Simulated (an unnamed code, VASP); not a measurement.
Sb in VASP and in the unnamed code

INCAR

```
  PREC = Accurate
  ENCUT = 500
  EDIFF = 1E-7
  ISMEAR = -1
  SIGMA = 0.025
  LREAL = F
  LASPH = T
  NELM = 200
  ALGO = Normal
  ISIF = 3
  LWAVE = F
  LCHARG = F
  ISPIN = 2
  MAGMOM = 0.5 0.5
  LORBIT = 11
  GGA = LIBXC
  LIBXC1 = GGA_X_PBE
  LIBXC2 = GGA_C_LYP
  IBRION = 2
  NSW = 80
  EDIFFG = -0.01
  GGA_COMPAT = F
  NELMIN = 4
```

File KPOINTS:

```
Automatic mesh
0
Gamma
  8 8 8
```

File POSCAR:

```
Sb
1.0
    2.2101781106      1.2760469271      3.8556537646
   -2.2101781106      1.2760469271      3.8556537646
    0.0000000000     -2.5520938542      3.8556537646
Sb
2
Direct
    0.7665100000      0.7665100000      0.7665100000
    0.2334900000      0.2334900000      0.2334900000
```

File input.yaml:

```yaml
crystal:
  lattice:
    - [2.2101781106, 1.2760469271, 3.8556537646]
    - [-2.2101781106, 1.2760469271, 3.8556537646]
    - [0.0, -2.5520938542, 3.8556537646]
  atoms:
    - { symbol: Sb, position: [0.76651, 0.76651, 0.76651], spin: 0.5 }
    - { symbol: Sb, position: [0.23349, 0.23349, 0.23349], spin: 0.5 }
kpoints:
  mp_grid: { grid: [8, 8, 8] }
scf:
  occupations: { method: fermi_dirac, width: 0.025 }
hamiltonian:
  xc: { exchange: pbe, correlation: lyp }
  pseudopotentials: { kind: all_electron, lapw: { basis_error: 0.001 } }
magnetization:
  spin_polarized: true
output:
  forces: true
  stress: true
relax:
  f_tol: 0.01
  max_steps: 60
  cell: {}
```

Change from the starting cell: volume scaled by 1.08.

Alike in both runs: task relaxation of cell and atoms; functional pbe exchange, lyp correlation; k mesh 8 × 8 × 8; occupations fermi-dirac, width 0.025 eV; collinear spin.

|  | VASP | unnamed code |
| --- | --- | --- |
| version | VASP 6.6.1 | unnamed code |
| potentials or method | VASP PAW PBE potentials, release 64 (Sb), cutoff 500 eV | all-electron LAPW, scalar-relativistic |

```tsv
	VASP	unnamed code	unnamed code less VASP
gap on the k mesh at the Fermi level, each at its own relaxed structure (eV)	0.69	0.90	+0.203
net moment per atom (μB)	0.00	0.00	0.000
relaxed volume (Å³/atom)	50.15	52.17	+2.018
relaxed cell length with the largest relative difference (Å)	6.828	7.079	+0.2513
```

VASP's potentials were made for PBE, not for pbe exchange, lyp correlation. The unnamed code ran all-electron here, and VASP with PAW potentials.

Neither program's run includes spin-orbit coupling. Noted on VASP's run: the volume moved by over 15 %.

Time and hardware:

- unnamed code: 6.4 min of wall time on 1 thread of an Intel Xeon 6975P-C (Granite Rapids), started by `dft run input.yaml --threads 1 --pin off --max-ram 2560MiB --backend cpu --events-out ev --progress --plain --runs-dir out`.

Each run was timed once on a shared host, so it is rough. The unnamed code's time covers its whole relaxation, of 21 steps. The unnamed code was a development build. These times show the scale of the cost.
